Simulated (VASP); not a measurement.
N: single point with PBE

Crystal: N.

```
CELL_PARAMETERS angstrom
0.00000 2.10936 2.10936
2.10936 0.00000 2.10936
2.10936 2.10936 0.00000
ATOMIC_POSITIONS crystal
N 0.00000 0.00000 0.00000
N 0.25000 0.25000 0.25000
```

```
Program                : VASP 6.6.1
Task                   : single point
Functional             : PBE
Potentials or basis    : VASP PAW PBE potentials, release 64 (N)
Cutoff                 : 520 eV
k mesh                 : 13 × 13 × 13
Occupations            : fermi-dirac, width 0.08 eV
Spin                   : no spin polarisation
Dipole correction      : no
Further INCAR settings : ALGO = Normal; EDIFF = 1e-07; NBANDS = 12
```

- Pressure: -3.7 GPa
- Band gap on the k mesh: zero (bands 5 and 6 overlap by 1.23 eV)

Levels at points of the mesh, in eV from the Fermi level:
```
           k point  band 3  band 4  band 5  band 6  band 7  band 8
(0.00, 0.00, 0.00)   -3.46   -3.46   -3.46    0.57    0.57    0.57
```

It took 19 s on 1 thread of Intel(R) Xeon(R) Platinum 8375C CPU @ 2.90GHz (Ice Lake) (shared host), peak memory 0.13 GiB.

Caveat: the cell stands under tension.
